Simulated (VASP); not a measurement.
# Si2Ni (Fm-3m) in VASP: single point with PBE

Aim: the single point of Si2Ni with PBE.

Everything below comes from runs of VASP 6.6.1. Logs are shortened: lines on timing, memory, paths and dates and some standing lists are left out, and cuts for length are marked.

### Step 1. The cell of the first run

The structure is cubic, space group Fm-3m (No. 225). Conventional cell: a = 5.446 Å, b = 5.446 Å, c = 5.446 Å, α = 90.00°, β = 90.00°, γ = 90.00°. Within 3.1 Å of Ni (site symmetry m-3m) lie 8 Si at 2.36 Å. Si (site symmetry -43m) has 4 Ni at 2.36 Å and 6 Si at 2.72 Å within 3.1 Å.

### Step 2. Single point, PBE

The input, INCAR:

```
SYSTEM = Si2Ni
  PREC = Accurate
  ENCUT = 600
  EDIFF = 1E-6
  ISMEAR = 0
  SIGMA = 0.1
  LREAL = .False.
  LASPH = .True.
  NELM = 120
  ALGO = Normal
  ISIF = 2
  LWAVE = .False.
  LCHARG = .True.
  GGA = PE
  LELF = .True.
  LVHAR = .True.
  NBANDS = 16
  GGA_COMPAT = .False.
```

The input, KPOINTS:

```
Automatic mesh
0
Gamma
  14 14 14
  0 0 0
```

The input, POSCAR:

```
Si2Ni
1.0
    0.0000000000      2.7232309294      2.7232309294
    2.7232309294      0.0000000000      2.7232309294
    2.7232309294      2.7232309294      0.0000000000
Ni Si
1 2
Direct
    0.0000000000      0.0000000000      0.0000000000
    0.2500000000      0.2500000000      0.2500000000
    0.7500000000      0.7500000000      0.7500000000
```

Potentials or basis: VASP PAW PBE potentials, release 64 (Ni, Si).

Command:

```sh
cat potpaw_PBE.64/Ni/POTCAR potpaw_PBE.64/Si/POTCAR > POTCAR
mpirun -np 1 vasp_std > vasp.out
```

OUTCAR:

```text
SYSTEM = Si2Ni
   PREC = Accurate
   ENCUT = 600
   EDIFF = 1E-6
   ISMEAR = 0
   LREAL = .False.
   LASPH = .True.
   NELM = 120
   ISIF = 2
   GGA = PE

 ion  position               nearest neighbor table
   1  0.000  0.000  0.000-   3 2.36   3 2.36   3 2.36   2 2.36   3 2.36   2 2.36   2 2.36   2 2.36

   2  0.250  0.250  0.250-   1 2.36   1 2.36   1 2.36   1 2.36   3 2.72   3 2.72   3 2.72   3 2.72
                             3 2.72   3 2.72
   3  0.750  0.750  0.750-   1 2.36   1 2.36   1 2.36   1 2.36   2 2.72   2 2.72   2 2.72   2 2.72
                             2 2.72   2 2.72

  LATTYP: Found a face centered cubic cell.
 ALAT       =     5.4464618588

  Lattice vectors:

 A1 = (   0.0000000000,   2.7232309294,   2.7232309294)
 A2 = (   2.7232309294,   0.0000000000,   2.7232309294)
 A3 = (   2.7232309294,   2.7232309294,   0.0000000000)

Analysis of symmetry for initial positions (statically):
=====================================================================
 Subroutine PRICEL returns:
 Original cell was already a primitive cell.

 Routine SETGRP: Setting up the symmetry group for a
 face centered cubic supercell.

 Subroutine GETGRP returns: Found 48 space group operations
 (whereof 48 operations were pure point group operations)
 out of a pool of 48 trial point group operations.

The static configuration has the point symmetry O_h .

Analysis of symmetry for dynamics (positions and initial velocities):
=====================================================================
 Subroutine PRICEL returns:
 Original cell was already a primitive cell.

 Routine SETGRP: Setting up the symmetry group for a
 face centered cubic supercell.

 Subroutine GETGRP returns: Found 48 space group operations
 (whereof 48 operations were pure point group operations)
 out of a pool of 48 trial point group operations.

The dynamic configuration has the point symmetry O_h .

 Subroutine INISYM returns: Found 48 space group operations
 (whereof 48 operations are pure point group operations),
 and found     1 'primitive' translations

----------------------------------------------------------------------------------------

                                     Primitive cell

  volume of cell :      40.3909

  direct lattice vectors                    reciprocal lattice vectors
     0.000000000  2.723230929  2.723230929    -0.183605435  0.183605435  0.183605435
     2.723230929  0.000000000  2.723230929     0.183605435 -0.183605435  0.183605435
     2.723230929  2.723230929  0.000000000     0.183605435  0.183605435 -0.183605435

  length of vectors
     3.851230114  3.851230114  3.851230114     0.318013942  0.318013942  0.318013942

  position of ions in fractional coordinates (direct lattice)
     0.000000000  0.000000000  0.000000000
     0.250000000  0.250000000  0.250000000
     0.750000000  0.750000000  0.750000000

  ion indices of the primitive-cell ions
   primitive index   ion index
                 1           1
                 2           2
                 3           3

----------------------------------------------------------------------------------------

 KPOINTS: Automatic mesh

Automatic generation of k-mesh.
 Grid dimensions read from file:
 generate k-points for:   14   14   14

 Generating k-lattice:

  Cartesian coordinates                     Fractional coordinates (reciprocal lattice)
    -0.013114674  0.013114674  0.013114674     0.071428571  0.000000000  0.000000000
     0.013114674 -0.013114674  0.013114674     0.000000000  0.071428571  0.000000000
     0.013114674  0.013114674 -0.013114674     0.000000000  0.000000000  0.071428571

  Length of vectors
     0.022715282  0.022715282  0.022715282

  Shift w.r.t. Gamma in fractional coordinates (k-lattice)
     0.000000000  0.000000000  0.000000000

 Subroutine IBZKPT returns following result:
 ===========================================

 Found    104 irreducible k-points:

 Following reciprocal coordinates:
            Coordinates               Weight
  0.000000  0.000000  0.000000      1.000000
  0.071429  0.000000  0.000000      8.000000
  0.142857  0.000000  0.000000      8.000000
  0.214286  0.000000  0.000000      8.000000
  0.285714  0.000000  0.000000      8.000000
  0.357143  0.000000  0.000000      8.000000
[... 16 lines left out ...]
  0.214286  0.142857  0.000000     24.000000
  0.285714  0.142857  0.000000     24.000000
 [... further k-points ...]
   k-points           NKPTS =    104   k-points in BZ     NKDIM =    104   number of bands    NBANDS=     16
   number of dos      NEDOS =    301   number of ions     NIONS =      3
   total plane-waves  NPLWV =  32768
   dimension x,y,z NGX =    32 NGY =   32 NGZ =   32
   dimension x,y,z NGXF=    64 NGYF=   64 NGZF=   64
   ions per type =               1   2
   NGX,Y,Z   is equivalent  to a cutoff of  13.81, 13.81, 13.81 a.u.
   NGXF,Y,Z  is equivalent  to a cutoff of  27.63, 27.63, 27.63 a.u.
 SYSTEM =  Si2Ni
   PREC   = accura    normal or accurate (medium, high low for compatibility)
   ISTART =      0    job   : 0-new  1-cont  2-samecut
   ICHARG =      2    charge: 1-file 2-atom 10-const
   ISPIN  =      1    spin polarized calculation?
   LNONCOLLINEAR =      F non collinear calculations
   LSORBIT =      F    spin-orbit coupling
   LASPH  =      T    aspherical Exc in radial PAW
   ENCUT  =  600.0 eV  44.10 Ry    6.64 a.u.   7.69  7.69  7.69*2*pi/ulx,y,z
   NELM   =    120;   NELMIN=  2; NELMDL= -5     # of ELM steps
   EDIFF  = 0.1E-05   stopping-criterion for ELM
   LREAL  =      F    real-space projection
   EDIFFG = 0.1E-04   stopping-criterion for IOM
   NSW    =      0    number of steps for IOM
   IBRION =     -1    ionic relax: 0-MD 1-quasi-New 2-CG
   NFREE  =      0    steps in history (QN), initial steepest desc. (CG)
   ISIF   =      2    stress and relaxation
   ISYM   =      2    0-nonsym 1-usesym 2-fastsym
   POTIM  = 0.5000    time-step for ionic-motion
   TEBEG  =    0.0;   TEEND  =   0.0 temperature during run
   PSTRESS=    0.0 pullay stress
   NELECT =      18.0000    total number of electrons
   NUPDOWN=      -1.0000    fix difference up-down
   EMIN   =  10.00;   EMAX   =-10.00  energy-range for DOS
   EFERMI =   0.00;   METHOD = LEGACY
   ISMEAR =     0;   SIGMA  =   0.10  broadening in eV -4-tet -1-fermi 0-gaus
   EFERMI_NEDOS =   21; number of points for ismear=-14 and -15
   IALGO  =     38    algorithm
   IMIX   =      4    mixing-type and parameters
     AMIX     =   0.40;   BMIX     =  1.00
     AMIX_MAG =   1.60;   BMIX_MAG =  1.00
  volume/ion in A,a.u.               =      13.46        90.86
  Fermi-wavevector in a.u.,A,eV,Ry     =   1.250464  2.363034 21.274889  1.563660
  Thomas-Fermi vector in A             =   2.384457
   LORBIT       =      0    0 simple, 1 ext, 2 COOP (PROOUT), +10 PAW based schemes
   GGA     = PE    functional components
   LHFCALC =     F    Hartree Fock is set to
   AEXX    =    0.0000 exact exchange contribution
   IVDW    =     0    specifies the selected vdW correction
   LEPSILON=     F    determine dielectric tensor
   LRPA    =     F    only Hartree local field effects (RPA)
 non-spin polarized calculation
 Gauss-broadening in eV      SIGMA  =   0.10
  energy-cutoff  :      600.00
  volume of cell :       40.39
 maximum number of plane-waves:      1369
   NGX = 15   NGY = 15   NGZ = 15

 number of electron      17.9999998 magnetization

 Free energy of the ion-electron system (eV)
  ---------------------------------------------------
  ext. energy  EPLUGINS =         0.00000000
  ---------------------------------------------------
  free energy    TOTEN  =       -17.37209415 eV

  energy without entropy =      -17.36803538  energy(sigma->0) =      -17.37006476

 E-fermi :  10.1410     XC(G=0): -11.4839

 val. band max:       10.0591778582   @ k =   0.4286   0.2857   0.0000
 cond. band min:      10.1607437502   @ k =  -0.4286   0.4286   0.0714
 fundamental gap:      0.1015658920
 Fermi energy:        10.1409701685

 k-point     1 :       0.0000    0.0000    0.0000
  band No.  band energies     occupation
      1      -3.5154      2.00000
      2       5.0724      2.00000
      3       5.0724      2.00000
      4       5.0724      2.00000
      5       6.7433      2.00000
      6       6.7433      2.00000
[... 8 lines left out ...]
     15      14.8025      0.00000
     16      14.8025      0.00000

 k-point     2 :       0.0714    0.0000    0.0000
  band No.  band energies     occupation
      1      -3.4410      2.00000
      2       4.9107      2.00000
      3       5.0963      2.00000
      4       5.0963      2.00000
      5       6.7291      2.00000
      6       6.7291      2.00000
[... 8 lines left out ...]
     15      14.5160      0.00000
     16      14.6727      0.00000

 k-point     3 :       0.1429    0.0000    0.0000
  band No.  band energies     occupation
      1      -3.2186      2.00000
      2       4.4552      2.00000
      3       5.1636      2.00000
      4       5.1636      2.00000
      5       6.6953      2.00000
      6       6.6953      2.00000
[... 8 lines left out ...]
     15      14.4050      0.00000
     16      14.7462      0.00000

 k-point     4 :       0.2143    0.0000    0.0000
  band No.  band energies     occupation
      1      -2.8511      2.00000
      2       3.7631      2.00000
      3       5.2602      2.00000
      4       5.2602      2.00000
      5       6.6667      2.00000
      6       6.6667      2.00000
[... 8 lines left out ...]
     15      15.0890      0.00000
     16      15.7117      0.00000
[... 324 lines left out ...]
 k-point    22 :       0.1429    0.1429    0.0000
  band No.  band energies     occupation
      1      -3.1198      2.00000
      2       4.5100      2.00000
      3       5.1096      2.00000
      4       5.1096      2.00000
      5       6.4896      2.00000
      6       6.8142      2.00000
[... 8 lines left out ...]
     15      15.5226      0.00000
     16      15.5226      0.00000

 k-point    23 :       0.2143    0.1429    0.0000
  band No.  band energies     occupation
      1      -2.8502      2.00000
      2       4.1257      2.00000
      3       5.1514      2.00000
      4       5.1775      2.00000
      5       6.3460      2.00000
      6       6.8411      2.00000
[... 8 lines left out ...]
     15      16.2015      0.00000
     16      16.2917      0.00000

 k-point    24 :       0.2857    0.1429    0.0000
  band No.  band energies     occupation
      1      -2.4381      2.00000
      2       3.4960      2.00000
      3       5.2269      2.00000
      4       5.2726      2.00000
      5       6.2210      2.00000
      6       6.8687      2.00000
[... 8 lines left out ...]
     15      17.1655      0.00000
     16      17.3777      0.00000

 [... further k-points ...]

------------------------ aborting loop because EDIFF is reached ----------------------------------------

  FORCE on cell =-STRESS in cart. coord.  units (eV):
  Direction    XX          YY          ZZ          XY          YZ          ZX
  --------------------------------------------------------------------------------------
  -------------------------------------------------------------------------------------
  Total       -0.0339218     -0.0339218     -0.0339218     -0.0000000      0.0000000     -0.0000000
  in kB       -1.3455687     -1.3455687     -1.3455687     -0.0000000      0.0000000     -0.0000000
  external PRESSURE =      -1.3455687 kB  Pullay stress =       0.0000000 kB

 VOLUME and BASIS-vectors are now :
 -----------------------------------------------------------------------------
  energy-cutoff  :      600.00
  volume of cell :       40.39
      direct lattice vectors                 reciprocal lattice vectors
     0.000000000  2.723230929  2.723230929    -0.183605435  0.183605435  0.183605435
     2.723230929  0.000000000  2.723230929     0.183605435 -0.183605435  0.183605435
     2.723230929  2.723230929  0.000000000     0.183605435  0.183605435 -0.183605435

 POSITION                                       TOTAL-FORCE (eV/Angst)
 -----------------------------------------------------------------------------------
      0.00000      0.00000      0.00000        -0.000000      0.000000     -0.000000
      1.36162      1.36162      1.36162         0.000000      0.000000      0.000000
      4.08485      4.08485      4.08485        -0.000000     -0.000000     -0.000000
 -----------------------------------------------------------------------------------
    total drift:                                0.000000     -0.000000      0.000000

  FREE ENERGIE OF THE ION-ELECTRON SYSTEM (eV)
  ---------------------------------------------------
  free  energy   TOTEN  =       -17.3720941474 eV

  energy  without entropy=      -17.3680353825  energy(sigma->0) =      -17.37006476
```

Wall time 54 s (1 thread of Intel Xeon 8481C, shared host); peak memory 0.22 GiB.

What came out:

```yaml
Free_energy: -17.3721 eV
Pressure: -0.1 GPa
Band_gap_on_the_k_mesh: zero (bands 9 and 10 overlap by 2.14 eV)
```

Spin polarisation is off, so any magnetic state and its effect on volume and gap are missing.

The gap in the log of VASP goes by the Fermi energy; the results here count the filled bands.